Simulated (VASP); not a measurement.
# GaP2 (P6_3/mmc) in VASP: notebook, part 2 of 2

VASP 6.6.1. The steps go on from the part before.

### 4 Single point, PBE

This run uses another cell than the first one, of 23.37 Å³/atom.

File INCAR:

```
SYSTEM = GaP2
  ALGO = Normal
  EDIFF = 1E-6
  ENCUT = 500
  GGA = PE
  GGA_COMPAT = .False.
  ISIF = 2
  ISMEAR = 0
  LASPH = .True.
  LCHARG = .False.
  LREAL = .False.
  LWAVE = .False.
  NBANDS = 32
  NELM = 120
  PREC = Accurate
  SIGMA = 0.2
```

File KPOINTS:

```
k-points
0
Gamma
  4 4 2
  0 0 0
```

File POSCAR:

```
GaP2
1.0
    4.2699474087      0.0000000028      0.0000000000
   -2.1349737068      3.6978829273      0.0000000000
    0.0000000000      0.0000000000      8.8817105658
Ga P
2 4
Direct
    0.3333333333      0.6666666667      0.6236964115
    0.6666666667      0.3333333333      0.1236964115
    0.3333333333      0.6666666667      0.3490815660
    0.6666666667      0.3333333333      0.8490815660
    0.3333333333      0.6666666667      0.8982981725
    0.6666666667      0.3333333333      0.3982981725
```

Potentials or basis: VASP PAW PBE potentials, release 64 (Ga_d, P).

Run with:

```sh
> cat potpaw_PBE.64/Ga_d/POTCAR potpaw_PBE.64/P/POTCAR > POTCAR
> mpirun -np 1 vasp_std > vasp.out
```

OUTCAR:

```text
SYSTEM = GaP2
   EDIFF = 1E-6
   ENCUT = 500
   GGA = PE
   ISIF = 2
   ISMEAR = 0
   LASPH = .True.
   LREAL = .False.
   NELM = 120
   PREC = Accurate

 ion  position               nearest neighbor table
   1  0.333  0.667  0.624-   5 2.44   3 2.44
   2  0.667  0.333  0.124-   6 2.44   4 2.44
   3  0.333  0.667  0.349-   1 2.44   6 2.50   6 2.50   6 2.50
   4  0.667  0.333  0.849-   2 2.44   5 2.50   5 2.50   5 2.50
   5  0.333  0.667  0.898-   1 2.44   4 2.50   4 2.50   4 2.50
   6  0.667  0.333  0.398-   2 2.44   3 2.50   3 2.50   3 2.50

  LATTYP: Found a hexagonal cell.
 ALAT       =     4.2699474087
 C/A-ratio  =     2.0800515125

  Lattice vectors:

 A1 = (   4.2699474087,   0.0000000028,   0.0000000000)
 A2 = (  -2.1349737068,   3.6978829273,   0.0000000000)
 A3 = (   0.0000000000,   0.0000000000,   8.8817105658)

Analysis of symmetry for initial positions (statically):
=====================================================================
 Subroutine PRICEL returns:
 Original cell was already a primitive cell.
[... 165 lines left out ...]

 val. band max:        4.2480211583   @ k =   0.5000  -0.0000   0.0000
 cond. band min:       4.7687265242   @ k =   0.0000   0.0000   0.0000
 fundamental gap:      0.5207053660
 Fermi energy:         4.7273926799

 k-point     1 :       0.0000    0.0000    0.0000
  band No.  band energies     occupation
      1     -10.8427      2.00000
      2     -10.7304      2.00000
      3     -10.7279      2.00000
      4     -10.7279      2.00000
      5     -10.7279      2.00000
      6     -10.7279      2.00000
[... 269 lines left out ...]
     31       9.2905      0.00000
     32       9.2905      0.00000

------------------------ aborting loop because EDIFF is reached ----------------------------------------

  FORCE on cell =-STRESS in cart. coord.  units (eV):
  Direction    XX          YY          ZZ          XY          YZ          ZX
  --------------------------------------------------------------------------------------
  -------------------------------------------------------------------------------------
  Total       -0.6090271     -0.6090271      0.5990709      0.0000000     -0.0000000      0.0000000
  in kB       -6.9578479     -6.9578479      6.8441028      0.0000000     -0.0000000      0.0000000
  external PRESSURE =      -2.3571977 kB  Pullay stress =       0.0000000 kB

 VOLUME and BASIS-vectors are now :
 -----------------------------------------------------------------------------
  energy-cutoff  :      500.00
  volume of cell :      140.24
      direct lattice vectors                 reciprocal lattice vectors
     4.269947409  0.000000003  0.000000000     0.234194922  0.135212501  0.000000000
    -2.134973707  3.697882927  0.000000000    -0.000000000  0.270425002  0.000000000
     0.000000000  0.000000000  8.881710566     0.000000000  0.000000000  0.112590924

 POSITION                                       TOTAL-FORCE (eV/Angst)
 -----------------------------------------------------------------------------------
     -0.00000      2.46526      5.53949         0.000000      0.000000     -0.000984
      2.13497      1.23263      1.09864        -0.000000     -0.000000     -0.000984
     -0.00000      2.46526      3.10044        -0.000000      0.000000     -0.000513
      2.13497      1.23263      7.54130         0.000000      0.000000     -0.000513
     -0.00000      2.46526      7.97842         0.000000     -0.000000      0.001497
      2.13497      1.23263      3.53757        -0.000000      0.000000      0.001497
 -----------------------------------------------------------------------------------
    total drift:                                0.000000      0.000000     -0.001624

  FREE ENERGIE OF THE ION-ELECTRON SYSTEM (eV)
  ---------------------------------------------------
  free  energy   TOTEN  =       -24.0331605829 eV

  energy  without entropy=      -23.9542277932  energy(sigma->0) =      -23.99369419
```

OSZICAR:

```text
N       E                     dE             d eps       ncg     rms          rms(c)
DAV:   1     0.340147624046E+03    0.34015E+03   -0.19916E+04   552   0.174E+03
DAV:   2     0.199708455205E+02   -0.32018E+03   -0.30404E+03   592   0.476E+02
DAV:   3    -0.224806489296E+02   -0.42451E+02   -0.40965E+02   616   0.125E+02
DAV:   4    -0.244413569261E+02   -0.19607E+01   -0.19496E+01   656   0.294E+01
DAV:   5    -0.244867360502E+02   -0.45379E-01   -0.45354E-01   640   0.422E+00    0.846E+00
DAV:   6    -0.241095594188E+02    0.37718E+00   -0.42546E-01   704   0.754E+00    0.488E+00
DAV:   7    -0.240350577145E+02    0.74502E-01   -0.30647E-01   576   0.270E+00    0.710E-01
DAV:   8    -0.240326671817E+02    0.23905E-02   -0.60712E-02   632   0.220E+00    0.235E-01
DAV:   9    -0.240329351985E+02   -0.26802E-03   -0.49045E-03   736   0.674E-01    0.125E-01
DAV:  10    -0.240330855940E+02   -0.15040E-03   -0.51574E-04   656   0.139E-01    0.705E-02
DAV:  11    -0.240331546150E+02   -0.69021E-04   -0.11400E-04   600   0.597E-02    0.150E-02
DAV:  12    -0.240331549949E+02   -0.37995E-06   -0.11097E-05   712   0.231E-02    0.115E-02
DAV:  13    -0.240331606032E+02   -0.56083E-05   -0.96625E-06   520   0.132E-02    0.180E-03
DAV:  14    -0.240331605829E+02    0.20322E-07   -0.44308E-07   376   0.721E-03
   1 F= -.24033161E+02 E0= -.23993694E+02  d E =-.789328E-01
```

stdout:

```text
POSCAR found type information on POSCAR GaP
 POSCAR found :  2 types and       6 ions
 scaLAPACK will be used
 LDA part: xc-table for (Slater+PW92), standard interpolation
 POSCAR, INCAR and KPOINTS ok, starting setup
 FFT: planning ... GRIDC
 FFT: planning ... GRID_SOFT
 FFT: planning ... GRID
 WAVECAR not read
 entering main loop
```

It took 22 s on 1 thread of Intel Xeon 8481C, shared host; peak memory 0.25 GiB.

What came out:

```yaml
Free_energy: -24.0332 eV
Pressure: -0.2 GPa
Band_gap_on_the_k_mesh: zero (bands 23 and 24 overlap by 1.31 eV)
```

Stress tensor (GPa, compression positive):
```
-0.70  0.00  0.00
 0.00 -0.70  0.00
 0.00  0.00  0.68
```

Caveat: the k points lie up to 0.42 Å⁻¹ apart, too coarse for converged energies and pressures of a metal.

### 5 Summary

```csv
cell,k mesh,gap on the mesh (eV),pressure (GPa)
"a = 3.421, b = 3.421, c = 9.744 Å, angles 90.0, 90.0, 120.0°, 6 atoms, atomic positions A",6 × 6 × 2,none,0.5
"a = 4.578, b = 4.578, c = 5.185 Å, angles 90.0, 90.0, 120.0°, 6 atoms, atomic positions B",4 × 4 × 3,none,0.4
"a = 4.270, b = 4.270, c = 8.882 Å, angles 90.0, 90.0, 120.0°, 6 atoms, atomic positions C",4 × 4 × 2,none,-0.2
```

Alike in all rows: task single point; level PBE; potentials or basis VASP PAW PBE potentials, release 64 (Ga_d, P); no spin polarisation; cutoff (eV) 500; smearing gaussian 0.2 eV.

Caveats: some runs use coarse meshes.

Absolute energies hang on the potentials; compare differences alone.

The gap in the log of VASP goes by the Fermi energy; the results here count the filled bands.